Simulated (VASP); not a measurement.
# Sn (C2/m) in VASP: single point with PBEsol

Aim: the single point of Sn with PBEsol.

All numbers are computed with VASP 6.6.1; they aren't measurements. Logs are shortened: lines on timing, memory, paths and dates and some standing lists are left out, and cuts for length are marked.

### Step 1. The cell of the first run

Symmetry: C2/m, No. 12, monoclinic system. The conventional cell has a = 8.012 Å, b = 4.626 Å, c = 4.626 Å, α = 90.00°, β = 125.26°, γ = 90.00°. Sn (site symmetry m) has 3 Sn at 2.20 to 2.96 Å within 3.0 Å.

### Step 2. Single point, PBEsol (atom 1 (Sn) moved by (-0.600, -0.600) A along x and y)

Input file INCAR:

```
SYSTEM = Sn
ALGO     = Fast           ! electronic algorithm
EDIFF    = 1E-6           ! SCF threshold, eV
ENCUT    = 520            ! plane-wave cutoff, eV
GGA      = PS             ! functional
ISIF     = 2              ! what is computed and relaxed
ISMEAR   = 0              ! smearing method
LASPH    = .TRUE.         ! aspherical terms in the spheres
LCHARG   = .FALSE.        ! write CHGCAR
LREAL    = .FALSE.        ! projectors in reciprocal space
LWAVE    = .FALSE.        ! write WAVECAR
NBANDS   = 21             ! bands
NELM     = 80             ! most SCF steps
PREC     = Accurate       ! precision mode
SIGMA    = 0.15           ! smearing width, eV
```

Input file KPOINTS:

```
k-points
0
G
  16 16 16
  0 0 0
```

Input file POSCAR:

```
Sn
1.0
    0.0000000000      3.2707792798      3.2707792798
    3.2707792798      0.0000000000      3.2707792798
    3.2707792798      3.2707792798      0.0000000000
Sn
2
Direct
    0.5000000000      0.5000000000      0.3165574780
    0.7500000000      0.7500000000      0.7500000000
```

Potentials or basis: VASP PAW PBE potentials, release 64 (Sn_d).

On the command line:

```sh
> cat potpaw_PBE.64/Sn_d/POTCAR > POTCAR
> mpirun -np 1 vasp_std > vasp.out
```

OUTCAR:

```text
SYSTEM = Sn
   EDIFF = 1E-6
   ENCUT = 520
   GGA = PS
   ISIF = 2
   ISMEAR = 0
   LASPH = .TRUE.
   LREAL = .FALSE.
   NELM = 80
   PREC = Accurate

 ion  position               nearest neighbor table
   1  0.500  0.500  0.317-   2 2.20   2 2.96   2 2.96   2 3.56
   2  0.750  0.750  0.750-   1 2.20   1 2.96   1 2.96   1 3.56

  LATTYP: Found a face centered cubic cell.
 ALAT       =     6.5415585596

  Lattice vectors:

 A1 = (   0.0000000000,   3.2707792798,   3.2707792798)
 A2 = (   3.2707792798,   0.0000000000,   3.2707792798)
 A3 = (   3.2707792798,   3.2707792798,   0.0000000000)

Analysis of symmetry for initial positions (statically):
=====================================================================
 Subroutine PRICEL returns:
 Original cell was already a primitive cell.

 Routine SETGRP: Setting up the symmetry group for a
 face centered cubic supercell.

 Subroutine GETGRP returns: Found  4 space group operations
 (whereof  2 operations were pure point group operations)
 out of a pool of 48 trial point group operations.

The static configuration has the point symmetry C_1h.
 The point group associated with its full space group is C_2h.

Analysis of symmetry for dynamics (positions and initial velocities):
=====================================================================
 Subroutine PRICEL returns:
 Original cell was already a primitive cell.

 Routine SETGRP: Setting up the symmetry group for a
 face centered cubic supercell.

 Subroutine GETGRP returns: Found  4 space group operations
 (whereof  2 operations were pure point group operations)
 out of a pool of 48 trial point group operations.

The dynamic configuration has the point symmetry C_1h.
 The point group associated with its full space group is C_2h.

 Subroutine INISYM returns: Found  4 space group operations
 (whereof  2 operations are pure point group operations),
 and found     1 'primitive' translations

----------------------------------------------------------------------------------------

                                     Primitive cell

  volume of cell :      69.9816

  direct lattice vectors                    reciprocal lattice vectors
     0.000000000  3.270779280  3.270779280    -0.152868768  0.152868768  0.152868768
     3.270779280  0.000000000  3.270779280     0.152868768 -0.152868768  0.152868768
     3.270779280  3.270779280  0.000000000     0.152868768  0.152868768 -0.152868768

  length of vectors
     4.625580417  4.625580417  4.625580417     0.264776474  0.264776474  0.264776474

  position of ions in fractional coordinates (direct lattice)
[... 79 lines left out ...]
   EDIFF  = 0.1E-05   stopping-criterion for ELM
   LREAL  =      F    real-space projection
   EDIFFG = 0.1E-04   stopping-criterion for IOM
   NSW    =      0    number of steps for IOM
   IBRION =     -1    ionic relax: 0-MD 1-quasi-New 2-CG
   NFREE  =      0    steps in history (QN), initial steepest desc. (CG)
   ISIF   =      2    stress and relaxation
   ISYM   =      2    0-nonsym 1-usesym 2-fastsym
   POTIM  = 0.5000    time-step for ionic-motion
   TEBEG  =    0.0;   TEEND  =   0.0 temperature during run
   PSTRESS=    0.0 pullay stress
   NELECT =      28.0000    total number of electrons
   NUPDOWN=      -1.0000    fix difference up-down
   EMIN   =  10.00;   EMAX   =-10.00  energy-range for DOS
   EFERMI =   0.00;   METHOD = LEGACY
   ISMEAR =     0;   SIGMA  =   0.15  broadening in eV -4-tet -1-fermi 0-gaus
   EFERMI_NEDOS =   21; number of points for ismear=-14 and -15
   IALGO  =     68    algorithm
   IMIX   =      4    mixing-type and parameters
     AMIX     =   0.40;   BMIX     =  1.00
     AMIX_MAG =   1.60;   BMIX_MAG =  1.00
  volume/ion in A,a.u.               =      34.99       236.13
  Fermi-wavevector in a.u.,A,eV,Ry     =   1.206330  2.279634 19.799647  1.455233
  Thomas-Fermi vector in A             =   2.342001
   LORBIT       =      0    0 simple, 1 ext, 2 COOP (PROOUT), +10 PAW based schemes
   GGA     = PS    functional components
   LHFCALC =     F    Hartree Fock is set to
   AEXX    =    0.0000 exact exchange contribution
   IVDW    =     0    specifies the selected vdW correction
   LEPSILON=     F    determine dielectric tensor
   LRPA    =     F    only Hartree local field effects (RPA)
 non-spin polarized calculation
 RMM-DIIS sequential band-by-band and
 Gauss-broadening in eV      SIGMA  =   0.15
  energy-cutoff  :      520.00
  volume of cell :       69.98
 maximum number of plane-waves:      1902
   NGX = 17   NGY = 17   NGZ = 17

 number of electron      27.9999989 magnetization

 Free energy of the ion-electron system (eV)
  ---------------------------------------------------
  ext. energy  EPLUGINS =         0.00000000
  ---------------------------------------------------
  free energy    TOTEN  =        -5.51453660 eV

  energy without entropy =       -5.50314781  energy(sigma->0) =       -5.50884220

 E-fermi :   5.1603     XC(G=0):  -8.9933

 val. band max:        5.1565960982   @ k =   0.0625  -0.3750  -0.0625
 cond. band min:       5.1614553059   @ k =   0.3750   0.3125  -0.0625
 fundamental gap:      0.0048592077
 Fermi energy:         5.1603452982

 k-point     1 :       0.0000    0.0000    0.0000
  band No.  band energies     occupation
      1     -17.8978      2.00000
      2     -17.1524      2.00000
      3     -17.0404      2.00000
      4     -16.6511      2.00000
      5     -16.5668      2.00000
      6     -16.4901      2.00000
[... 565 lines left out ...]
     20      12.2772      0.00000
     21      14.0971      0.00000

 [... further k-points ...]

------------------------ aborting loop because EDIFF is reached ----------------------------------------

  FORCE on cell =-STRESS in cart. coord.  units (eV):
  Direction    XX          YY          ZZ          XY          YZ          ZX
  --------------------------------------------------------------------------------------
  -------------------------------------------------------------------------------------
  Total        3.2377860      3.2377860     11.0180223      4.8548712     -7.9081651     -7.9081654
  in kB       74.1267588     74.1267588    252.2496189    111.1487514   -181.0516982   -181.0517035
  external PRESSURE =     133.5010455 kB  Pullay stress =       0.0000000 kB

 VOLUME and BASIS-vectors are now :
 -----------------------------------------------------------------------------
  energy-cutoff  :      520.00
  volume of cell :       69.98
      direct lattice vectors                 reciprocal lattice vectors
     0.000000000  3.270779280  3.270779280    -0.152868768  0.152868768  0.152868768
     3.270779280  0.000000000  3.270779280     0.152868768 -0.152868768  0.152868768
     3.270779280  3.270779280  0.000000000     0.152868768  0.152868768 -0.152868768

 POSITION                                       TOTAL-FORCE (eV/Angst)
 -----------------------------------------------------------------------------------
      2.67078      2.67078      3.27078         5.490202      5.490202     -7.869665
      4.90617      4.90617      4.90617        -5.490202     -5.490202      7.869665
 -----------------------------------------------------------------------------------
    total drift:                               -0.000008     -0.000008     -0.000017

  FREE ENERGIE OF THE ION-ELECTRON SYSTEM (eV)
  ---------------------------------------------------
  free  energy   TOTEN  =        -5.5145366032 eV

  energy  without entropy=       -5.5031478063  energy(sigma->0) =       -5.50884220
```

stdout:

```text
POSCAR found type information on POSCAR Sn
 POSCAR found :  1 types and       2 ions
 scaLAPACK will be used
 -----------------------------------------------------------------------------
|                                                                             |
|                                                                             |
|     You enforced a specific xc type in the INCAR file but a different       |
[... 31 lines left out ...]
WARNING in EDDRMM: call to ZHEGV failed, returncode =   6  3     17
WARNING in EDDRMM: call to ZHEGV failed, returncode =   6  3     20
WARNING in EDDRMM: call to ZHEGV failed, returncode =   6  3     18
WARNING in EDDRMM: call to ZHEGV failed, returncode =   6  3     19
WARNING in EDDRMM: call to ZHEGV failed, returncode =   6  3     19
WARNING in EDDRMM: call to ZHEGV failed, returncode =   6  3     14
WARNING in EDDRMM: call to ZHEGV failed, returncode =   6  3     20
```

It took 47 min on 1 thread of Oxide Virtual Turin-like, shared host; peak memory 1.2 GiB.

What came out:

* Free energy: -5.5145 eV
* Pressure: 13.4 GPa
* Largest force: 11.055 eV/Å
* Band gap on the k mesh: zero (bands 14 and 15 overlap by 1.06 eV)

Forces on the atoms (eV/Å):
```
Sn   5.490  5.490 -7.870
Sn  -5.490 -5.490  7.870
```

Levels at points of the mesh, in eV from the Fermi level:
| k point | band 10 | band 11 | band 12 | band 13 | band 14 | band 15 | band 16 | band 17 | band 18 | band 19 |
| --- | --- | --- | --- | --- | --- | --- | --- | --- | --- | --- |
| (0.00, 0.00, 0.00) | -21.12 | -10.81 | -1.76 | -0.83 | 0.28 | 0.69 | 1.36 | 2.92 | 4.46 | 4.54 |
| (0.50, 0.00, 0.00) | -21.07 | -9.60 | -5.99 | -1.90 | -0.34 | 0.79 | 1.06 | 5.25 | 5.25 | 7.29 |
| (0.00, 0.00, 0.50) | -21.02 | -8.78 | -7.71 | -1.70 | -0.37 | 1.18 | 2.54 | 5.00 | 5.91 | 6.73 |
| (0.50, 0.50, 0.50) | -21.13 | -9.95 | -4.23 | -2.04 | -1.37 | 0.10 | 1.16 | 4.29 | 4.85 | 7.22 |
| (0.50, 0.50, 0.00) | -21.01 | -8.77 | -7.05 | -2.51 | -1.04 | -0.28 | 0.91 | 7.33 | 7.42 | 8.46 |
| (0.00, 0.50, 0.50) | -21.08 | -9.12 | -6.12 | -2.48 | -1.96 | -0.55 | 1.50 | 7.07 | 7.76 | 8.59 |

Caveat: the cell differs from its parent crystal (atom 1 (Sn) moved by (-0.600, -0.600) A along x and y); the stress differs along the axes, from 7 to 25 GPa; the PAW data sets were made with another functional, which shifts forces and pressure a little; spin-orbit coupling is left out, which moves the levels of the heavy elements.
